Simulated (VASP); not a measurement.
# NiGe (P4/mmm) in VASP: relaxation of cell and atoms with PBE

Aim: the relaxation of cell and atoms of NiGe with PBE.

All numbers are computed with VASP 6.6.1; they aren't measurements. Logs are shortened: lines on timing, memory, paths and dates and some standing lists are left out, and cuts for length are marked.

## 1. The cell of the first run

It takes space group P4/mmm (No. 123, tetragonal). Conventional cell: a = 3.011 Å, b = 3.011 Å, c = 2.904 Å, α = 90.00°, β = 90.00°, γ = 90.00°. Within 3.4 Å of Ni (site symmetry 4/mmm) lie 8 Ge at 2.58 Å and 6 Ni at 2.90 to 3.01 Å. Within 3.4 Å of Ge (site symmetry 4/mmm) lie 8 Ni at 2.58 Å and 6 Ge at 2.90 to 3.01 Å.

The cell was generated, and may not be a known phase.

## 2. Relaxation of cell and atoms, PBE

The input, INCAR:

```
ALGO     = Normal         # electronic algorithm
EDIFF    = 1E-7           # SCF threshold, eV
EDIFFG   = -0.01          # ionic threshold
ENCUT    = 600            # plane-wave cutoff, eV
GGA      = PE             # functional
GGA_COMPAT= F            
IBRION   = 2              # ionic algorithm
ISIF     = 3              # what is computed and relaxed
ISMEAR   = 0              # smearing method
LASPH    = T              # aspherical terms in the spheres
LCHARG   = F              # write CHGCAR
LREAL    = F              # projectors in reciprocal space
LWAVE    = F              # write WAVECAR
NELM     = 120            # most SCF steps
NELMIN   = 4            
NSW      = 100            # ionic steps
PREC     = Accurate       # precision mode
SIGMA    = 0.1            # smearing width, eV
```

The input, KPOINTS:

```
k-points
0
Gamma
  14 14 16
```

The input, POSCAR:

```
NiGe
1.0
    3.0106973079      0.0000000000      0.0000000000
    0.0000000000      3.0106973079      0.0000000000
    0.0000000000      0.0000000000      2.9041554184
Ni Ge
1 1
Direct
    0.0000000000      0.0000000000      0.0000000000
    0.5000000000      0.5000000000      0.5000000000
```

Potentials or basis: VASP PAW PBE potentials, release 64 (Ni, Ge_d).

Started as:

```console
> cat potpaw_PBE.64/Ni/POTCAR potpaw_PBE.64/Ge_d/POTCAR > POTCAR
> mpirun -np 1 vasp_std > vasp.out
```

OUTCAR:

```text
EDIFF = 1E-7
   EDIFFG = -0.01
   ENCUT = 600
   GGA = PE
   IBRION = 2
   ISIF = 3
   ISMEAR = 0
   LASPH = T
   LREAL = F
   NELM = 120
   NELMIN = 4
   NSW = 100
   PREC = Accurate

 ion  position               nearest neighbor table
   1  0.000  0.000  0.000-   2 2.58   2 2.58   2 2.58   2 2.58   2 2.58   2 2.58   2 2.58   2 2.58

   2  0.500  0.500  0.500-   1 2.58   1 2.58   1 2.58   1 2.58   1 2.58   1 2.58   1 2.58   1 2.58

  LATTYP: Found a simple tetragonal cell.
 ALAT       =     3.0106973079
 C/A-ratio  =     0.9646122215

  Lattice vectors:

 A1 = (   3.0106973079,   0.0000000000,   0.0000000000)
 A2 = (   0.0000000000,   3.0106973079,   0.0000000000)
 A3 = (   0.0000000000,   0.0000000000,   2.9041554184)

Analysis of symmetry for initial positions (statically):
=====================================================================
 Subroutine PRICEL returns:
 Original cell was already a primitive cell.

 Routine SETGRP: Setting up the symmetry group for a
 simple tetragonal supercell.

 Subroutine GETGRP returns: Found 16 space group operations
 (whereof 16 operations were pure point group operations)
 out of a pool of 16 trial point group operations.

The static configuration has the point symmetry D_4h.

Analysis of symmetry for dynamics (positions and initial velocities):
=====================================================================
 Subroutine PRICEL returns:
 Original cell was already a primitive cell.

 Routine SETGRP: Setting up the symmetry group for a
 simple tetragonal supercell.

 Subroutine GETGRP returns: Found 16 space group operations
 (whereof 16 operations were pure point group operations)
 out of a pool of 16 trial point group operations.

The dynamic configuration has the point symmetry D_4h.

 Subroutine INISYM returns: Found 16 space group operations
 (whereof 16 operations are pure point group operations),
 and found     1 'primitive' translations

----------------------------------------------------------------------------------------

                                     Primitive cell

  volume of cell :      26.3241

  direct lattice vectors                    reciprocal lattice vectors
     3.010697308  0.000000000  0.000000000     0.332148967  0.000000000  0.000000000
     0.000000000  3.010697308  0.000000000     0.000000000  0.332148967  0.000000000
     0.000000000  0.000000000  2.904155418     0.000000000  0.000000000  0.344334189

  length of vectors
     3.010697308  3.010697308  2.904155418     0.332148967  0.332148967  0.344334189

  position of ions in fractional coordinates (direct lattice)
     0.000000000  0.000000000  0.000000000
     0.500000000  0.500000000  0.500000000

  ion indices of the primitive-cell ions
   primitive index   ion index
                 1           1
                 2           2

----------------------------------------------------------------------------------------

 KPOINTS: k-points

Automatic generation of k-mesh.
 Grid dimensions read from file:
 generate k-points for:   14   14   16

 Generating k-lattice:

  Cartesian coordinates                     Fractional coordinates (reciprocal lattice)
     0.023724926  0.000000000  0.000000000     0.071428571  0.000000000  0.000000000
     0.000000000  0.023724926  0.000000000     0.000000000  0.071428571  0.000000000
     0.000000000  0.000000000  0.021520887     0.000000000  0.000000000  0.062500000

  Length of vectors
     0.023724926  0.023724926  0.021520887

  Shift w.r.t. Gamma in fractional coordinates (k-lattice)
     0.000000000  0.000000000  0.000000000

 Subroutine IBZKPT returns following result:
 ===========================================

 Found    324 irreducible k-points:

 Following reciprocal coordinates:
            Coordinates               Weight
  0.000000  0.000000  0.000000      1.000000
  0.071429  0.000000  0.000000      4.000000
  0.142857  0.000000  0.000000      4.000000
  0.214286  0.000000  0.000000      4.000000
  0.285714  0.000000  0.000000      4.000000
  0.357143  0.000000  0.000000      4.000000
[... 16 lines left out ...]
  0.285714  0.214286  0.000000      8.000000
  0.357143  0.214286  0.000000      8.000000
 [... further k-points ...]
   k-points           NKPTS =    324   k-points in BZ     NKDIM =    324   number of bands    NBANDS=     16
   number of dos      NEDOS =    301   number of ions     NIONS =      2
   total plane-waves  NPLWV =  13824
   dimension x,y,z NGX =    24 NGY =   24 NGZ =   24
   dimension x,y,z NGXF=    48 NGYF=   48 NGZF=   48
   ions per type =               1   1
   NGX,Y,Z   is equivalent  to a cutoff of  13.25, 13.25, 13.74 a.u.
   NGXF,Y,Z  is equivalent  to a cutoff of  26.50, 26.50, 27.48 a.u.
 SYSTEM =  unknown system
   PREC   = accura    normal or accurate (medium, high low for compatibility)
   ISTART =      0    job   : 0-new  1-cont  2-samecut
   ICHARG =      2    charge: 1-file 2-atom 10-const
   ISPIN  =      1    spin polarized calculation?
   LNONCOLLINEAR =      F non collinear calculations
   LSORBIT =      F    spin-orbit coupling
   LASPH  =      T    aspherical Exc in radial PAW
   ENCUT  =  600.0 eV  44.10 Ry    6.64 a.u.   6.01  6.01  5.80*2*pi/ulx,y,z
   NELM   =    120;   NELMIN=  4; NELMDL= -5     # of ELM steps
   EDIFF  = 0.1E-06   stopping-criterion for ELM
   LREAL  =      F    real-space projection
   EDIFFG = -.1E-01   stopping-criterion for IOM
   NSW    =    100    number of steps for IOM
   IBRION =      2    ionic relax: 0-MD 1-quasi-New 2-CG
   NFREE  =      1    steps in history (QN), initial steepest desc. (CG)
   ISIF   =      3    stress and relaxation
   ISYM   =      2    0-nonsym 1-usesym 2-fastsym
   POTIM  = 0.5000    time-step for ionic-motion
   TEBEG  =    0.0;   TEEND  =   0.0 temperature during run
   PSTRESS=    0.0 pullay stress
   NELECT =      24.0000    total number of electrons
   NUPDOWN=      -1.0000    fix difference up-down
   EMIN   =  10.00;   EMAX   =-10.00  energy-range for DOS
   EFERMI =   0.00;   METHOD = LEGACY
   ISMEAR =     0;   SIGMA  =   0.10  broadening in eV -4-tet -1-fermi 0-gaus
   EFERMI_NEDOS =   21; number of points for ismear=-14 and -15
   IALGO  =     38    algorithm
   IMIX   =      4    mixing-type and parameters
     AMIX     =   0.40;   BMIX     =  1.00
     AMIX_MAG =   1.60;   BMIX_MAG =  1.00
  volume/ion in A,a.u.               =      13.16        88.82
  Fermi-wavevector in a.u.,A,eV,Ry     =   1.587427  2.999803 34.285675  2.519926
  Thomas-Fermi vector in A             =   2.686587
   LORBIT       =      0    0 simple, 1 ext, 2 COOP (PROOUT), +10 PAW based schemes
   GGA     = PE    functional components
   LHFCALC =     F    Hartree Fock is set to
   AEXX    =    0.0000 exact exchange contribution
   IVDW    =     0    specifies the selected vdW correction
   LEPSILON=     F    determine dielectric tensor
   LRPA    =     F    only Hartree local field effects (RPA)
 conjugate gradient relaxation of ions
 non-spin polarized calculation
 Gauss-broadening in eV      SIGMA  =   0.10
  energy-cutoff  :      600.00
  volume of cell :       26.32
 maximum number of plane-waves:       898
   NGX = 13   NGY = 13   NGZ = 11

--------------------------------------- Ionic step        1  -------------------------------------------

 number of electron      23.9999987 magnetization

 Free energy of the ion-electron system (eV)
  ---------------------------------------------------
  ext. energy  EPLUGINS =         0.00000000
  ---------------------------------------------------
  free energy    TOTEN  =       -10.12181044 eV

  energy without entropy =      -10.11654727  energy(sigma->0) =      -10.11917886

------------------------ aborting loop because EDIFF is reached ----------------------------------------

  FORCE on cell =-STRESS in cart. coord.  units (eV):
  Direction    XX          YY          ZZ          XY          YZ          ZX
  --------------------------------------------------------------------------------------
  -------------------------------------------------------------------------------------
  Total        0.0015031      0.0015031      0.2390215      0.0000000      0.0000000     -0.0000000
  in kB        0.0914845      0.0914845     14.5476716      0.0000000      0.0000000     -0.0000000
  external PRESSURE =       4.9102135 kB  Pullay stress =       0.0000000 kB
[... 273 lines left out ...]
  energy  without entropy=      -10.1183231164  energy(sigma->0) =      -10.12110696

--------------------------------------- Ionic step        9  -------------------------------------------

 number of electron      23.9999982 magnetization

 Free energy of the ion-electron system (eV)
  ---------------------------------------------------
  ext. energy  EPLUGINS =         0.00000000
  ---------------------------------------------------
  free energy    TOTEN  =       -10.12393609 eV

  energy without entropy =      -10.11828334  energy(sigma->0) =      -10.12110971

 E-fermi :   9.4204     XC(G=0): -12.6959

 val. band max:        9.4053878966   @ k =   0.4286   0.4286   0.0625
 cond. band min:       9.4207934986   @ k =   0.2143   0.1429   0.0625
 fundamental gap:      0.0154056020
 Fermi energy:         9.4203575898

 k-point     1 :       0.0000    0.0000    0.0000
  band No.  band energies     occupation
      1     -15.5406      2.00000
      2     -15.5358      2.00000
      3     -15.4396      2.00000
      4     -15.4395      2.00000
      5     -15.4395      2.00000
      6      -3.9345      2.00000
[... 8 lines left out ...]
     15      16.9244      0.00000
     16      17.9673      0.00000
[... 420 lines left out ...]
  band No.  band energies     occupation
      1     -15.5123      2.00000
      2     -15.4801      2.00000
      3     -15.4624      2.00000
      4     -15.4485      2.00000
      5     -15.4448      2.00000
      6      -1.2570      2.00000
[... 8 lines left out ...]
     15      16.1166      0.00000
     16      19.3052      0.00000

 [... further k-points ...]

------------------------ aborting loop because EDIFF is reached ----------------------------------------

  FORCE on cell =-STRESS in cart. coord.  units (eV):
  Direction    XX          YY          ZZ          XY          YZ          ZX
  --------------------------------------------------------------------------------------
  -------------------------------------------------------------------------------------
  Total       -0.0152973     -0.0152973     -0.0167254      0.0000000     -0.0000000     -0.0000000
  in kB       -0.9274990     -0.9274990     -1.0140814      0.0000000     -0.0000000     -0.0000000
  external PRESSURE =      -0.9563598 kB  Pullay stress =       0.0000000 kB
[... 17 lines left out ...]
  FREE ENERGIE OF THE ION-ELECTRON SYSTEM (eV)
  ---------------------------------------------------
  free  energy   TOTEN  =       -10.1239360886 eV

  energy  without entropy=      -10.1182833408  energy(sigma->0) =      -10.12110971

 reached required accuracy - stopping structural energy minimisation
```

It took 15 min on 1 thread of Oxide Virtual Turin-like, shared host; peak memory 0.26 GiB.

What came out:

| Property | Result |
| --- | --- |
| Free energy | -10.1239 eV |
| Relaxed volume | 13.21 Å³/atom |
| Relaxed cell | a = 2.986 Å, b = 2.986 Å, c = 2.964 Å, α = 90.00°, β = 90.00°, γ = 90.00° |
| Space group after relaxing (to 0.1 Å) | Pm-3m (No. 221) |
| Energy gained by relaxing | 1.1 meV/atom |
| Ionic steps | 9 |
| Pressure after relaxing | -0.1 GPa |
| Band gap on the k mesh | zero (bands 12 and 13 overlap by 3.36 eV) |

Step by step:
| step | energy change (eV) | largest force (eV/Å) | pressure (GPa) | volume (Å³) |
| --- | --- | --- | --- | --- |
| 1 | 0.0000 | 0.0000 | 0.49 | 26.32 |
| 2 | -0.0009 | 0.0000 | -0.26 | 26.48 |
| 3 | -0.0009 | 0.0000 | -0.83 | 26.57 |
| 4 | -0.0010 | 0.0000 | -0.55 | 26.54 |
| 5 | -0.0016 | 0.0000 | -0.29 | 26.48 |
| 6 | -0.0021 | 0.0000 | 0.17 | 26.38 |
| 7 | -0.0021 | 0.0000 | 0.18 | 26.38 |
| 8 | -0.0021 | 0.0000 | 0.22 | 26.37 |
| 9 | -0.0021 | 0.0000 | -0.10 | 26.42 |

Final structure:
```xyz
2
Lattice="2.9857 0.0000 0.0000 0.0000 2.9857 0.0000 0.0000 0.0000 2.9643" Properties=species:S:1:pos:R:3 pbc="T T T"
Ni    2.9857    0.0000    2.9643
Ge    1.4929    1.4929    1.4821
```

Levels at points of the mesh, in eV from the Fermi level:
```
           k point  band 10  band 11  band 12  band 13  band 14  band 15
(0.00, 0.00, 0.00)    -1.55    -1.55     2.51     2.51     2.73     7.50
(0.50, 0.00, 0.00)    -2.40    -1.52    -0.93     6.66     6.82     9.25
(0.50, 0.50, 0.00)    -1.96    -1.96    -1.11    -0.16     1.25     7.32
(0.00, 0.00, 0.50)    -2.44    -1.53    -0.88     6.71     6.71     9.26
(0.50, 0.00, 0.50)    -1.99    -1.98    -1.10    -0.15     1.32     7.17
(0.50, 0.50, 0.50)    -1.08    -1.07     2.28     2.28     2.28     2.30
```

Spin polarisation is off, so any magnetic state and its effect on volume and gap are missing.
